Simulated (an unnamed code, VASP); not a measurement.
Two plane-wave programs on Cd4S

INCAR

```
PREC = Accurate
ENCUT = 600
EDIFF = 1E-7
ISMEAR = 0
SIGMA = 0.1
LREAL = F
LASPH = T
NELM = 60
ALGO = Normal
ISIF = 3
LWAVE = F
LCHARG = F
GGA = PE
IBRION = 2
NSW = 90
EDIFFG = -0.04
```

The input KPOINTS:

```
regular mesh
0
Gamma
  6 6 4
```

POSCAR

```
Cd4S
1.0
    4.9109559700      0.0000000000      0.0000000000
   -2.4554779900      4.2530126300      0.0000000000
    0.0000000000      0.0000000000      4.2206048300
Cd S
4 1
Direct
    0.3333333300      0.6666666700      0.0000000000
    0.6666666700      0.3333333300      0.0000000000
    0.3333333300      0.6666666700      0.5000000000
    0.6666666700      0.3333333300      0.5000000000
    0.0000000000      0.0000000000      0.0000000000
```

Input for the unnamed code:

```yaml
crystal:
  lattice:
    - [4.91095597, 0.0, 0.0]
    - [-2.45547799, 4.25301263, 0.0]
    - [0.0, 0.0, 4.22060483]
  atoms:
    - { symbol: Cd, position: [0.33333333, 0.66666667, 0.0] }
    - { symbol: Cd, position: [0.66666667, 0.33333333, 0.0] }
    - { symbol: Cd, position: [0.33333333, 0.66666667, 0.5] }
    - { symbol: Cd, position: [0.66666667, 0.33333333, 0.5] }
    - { symbol: S, position: [0.0, 0.0, 0.0] }
basis:
  ecutwfc: 420
kpoints:
  mp_grid: { grid: [6, 6, 4] }
hamiltonian:
  xc: pbe
scf:
  occupations: { method: gaussian, width: 0.1 }
  lower_state_search: "off"
output:
  forces: true
  stress: true
  eigenvalues: true
relax:
  adjacent_minimum: "off"
  f_tol: 0.04
  max_steps: 70
  cell: { stress_tol: 0.4 }
```

Alike in both runs: task relaxation of cell and atoms; functional PBE; k mesh 6 × 6 × 4; occupations gaussian, width 0.1 eV; no spin polarisation.

|  | VASP | unnamed code |
| --- | --- | --- |
| version | VASP 6.6.1 | unnamed code |
| potentials or method | VASP PAW PBE potentials, release 64 (Cd, S), cutoff 600 eV | scalar-relativistic, plane waves, PAW |
| valence electrons in the cell | 54 | 86 |

```tsv
	VASP	unnamed code	unnamed code less VASP
gap on the k mesh at the Fermi level, each at its own relaxed structure (eV)	none	none	-
relaxed volume (Å³/atom)	26.87	26.84	-0.034
relaxed cell length with the largest relative difference (Å)	5.920	5.954	+0.0343
```

A gap of «none» marks a metal or a gap that the smearing closes. VASP's potentials hold 54 valence electrons a cell and the unnamed code's 86, so a difference there can come from the potentials and not from the codes.

The k mesh is coarse, so the values compare programs but aren't converged. Noted on VASP's run: the volume moved by over 15 %.

Time and hardware:

|  | unnamed code | VASP |
| --- | --- | --- |
| wall time | 93 s | not given |
| run on | 1 thread | 1 core |
| processor | Intel Xeon at 2.7 GHz | Intel Xeon 6975P-C (Granite Rapids) |
| launch command | `dft run input.yaml --threads 1 --pin off --max-ram 2560MiB --backend cpu --events-out ev --progress --plain --runs-dir out` | `mpirun -np 1 vasp_std > vasp.out` |

Each run was timed once on a shared host, so it is rough. The unnamed code's time covers its whole relaxation, of 14 steps. The unnamed code was a development build. These times show the scale of the cost.
